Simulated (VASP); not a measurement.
## NaAl2O3: relaxation of cell and atoms with PBE

The system is NaAl2O3.

```
Na Al O
1.0
     3.48852    0.00000    0.00000
     0.00000    3.48852    0.00000
     0.00000    0.00000    7.58969
Na Al O
1 2 3
Direct
  0.50000 0.50000 0.52328
  0.50000 0.50000 0.04203
  0.00000 0.00000 0.83244
  0.00000 0.00000 0.61041
  0.00000 0.50000 0.94383
  0.50000 0.00000 0.94383
```

The cell was generated, and may not be a known phase.

| Quantity | Value |
| --- | --- |
| Program | VASP 6.6.1 |
| Task | relaxation of cell and atoms |
| Functional | PBE |
| Potentials or basis | VASP PAW PBE potentials, release 64 (Na_pv, Al, O) |
| Cutoff | 600 eV |
| k mesh | 10 × 10 × 4 |
| Occupations | gaussian, width 0.1 eV |
| Spin | no spin polarisation |
| Dipole correction | no |
| Further INCAR settings | ALGO = Normal; EDIFF = 1e-07; IBRION = 2; EDIFFG = -0.01; NSW = 100; ISIF = 3 |

The relaxed volume is 15.45 Å³/atom. The relaxed cell is a = 3.484 Å, b = 3.484 Å, c = 7.640 Å, α = 90.00°, β = 90.00°, γ = 90.00°, the space group after relaxing (to 0.1 Å) is P4mm (No. 99) and the energy gained by relaxing is 0.1 meV/atom. The ionic steps are 19. The pressure after relaxing is 0.0 GPa, the largest force after relaxing is 0.007 eV/Å and the band gap on the k mesh is zero (an odd number of electrons rules out a gap without spin polarisation).

Forces in eV/Å, atoms in the order of the input:
```
Na   0.000  0.000  0.003
Al   0.000  0.000  0.007
Al   0.000  0.000 -0.003
O    0.000  0.000 -0.003
O    0.000  0.000 -0.002
O    0.000  0.000 -0.002
```

Step by step:
```
step  energy change (eV)  largest force (eV/Å)  pressure (GPa)  volume (Å³)
   1              0.0000                0.0890           -0.06        92.36
   2              0.0006                0.2666           -0.09        92.29
   3             -0.0003                0.0408           -0.07        92.34
   4             -0.0004                0.0134            0.04        92.25
   5             -0.0004                0.0091            0.09        92.22
   6             -0.0004                0.0144            0.03        92.29
   7             -0.0004                0.0278           -0.01        92.34
   8             -0.0005                0.0209            0.01        92.31
   9             -0.0005                0.0192            0.01        92.35
  10             -0.0006                0.0267           -0.01        92.48
  11             -0.0006                0.0593           -0.02        92.72
  12             -0.0006                0.0451           -0.02        92.61
  13             -0.0006                0.0391           -0.02        92.63
  14             -0.0006                0.0226           -0.03        92.66
  15             -0.0007                0.0140           -0.04        92.73
  16             -0.0007                0.0132           -0.03        92.73
  17             -0.0007                0.0108           -0.01        92.72
  18             -0.0007                0.0115            0.03        92.71
  19             -0.0007                0.0074            0.02        92.72
```

Final structure:
```
CELL_PARAMETERS angstrom
3.48383 0.00000 0.00000
0.00000 3.48383 0.00000
0.00000 0.00000 7.63971
ATOMIC_POSITIONS crystal
Na 0.50000 0.50000 0.52486
Al 0.50000 0.50000 0.04101
Al 0.00000 0.00000 0.83238
O 0.00000 0.00000 0.61139
O 0.00000 0.50000 0.94309
O 0.50000 0.00000 0.94309
```

Levels at points of the mesh, in eV from the Fermi level:
| k point | band 13 | band 14 | band 15 | band 16 | band 17 | band 18 |
| --- | --- | --- | --- | --- | --- | --- |
| (0.00, 0.00, 0.00) | -3.02 | -1.60 | -1.33 | -1.33 | 3.23 | 3.92 |
| (0.50, 0.00, 0.00) | -2.68 | -2.61 | -1.24 | 0.26 | 2.64 | 5.19 |
| (0.50, 0.50, 0.00) | -2.73 | -2.19 | -2.19 | 0.68 | 4.65 | 4.65 |
| (0.00, 0.00, 0.50) | -3.33 | -1.33 | -1.33 | -0.99 | 2.09 | 4.08 |
| (0.50, 0.00, 0.50) | -2.72 | -2.53 | -1.24 | 0.14 | 2.82 | 5.23 |
| (0.50, 0.50, 0.50) | -2.71 | -2.17 | -2.17 | 0.64 | 4.44 | 4.44 |

It took 23 min on 1 thread of Oxide Virtual Turin-like Processor, with other jobs on the host, peak memory 0.27 GiB.

Caveat: an odd number of electrons without spin polarisation forces a metal; a magnetic or distorted state may lie lower.
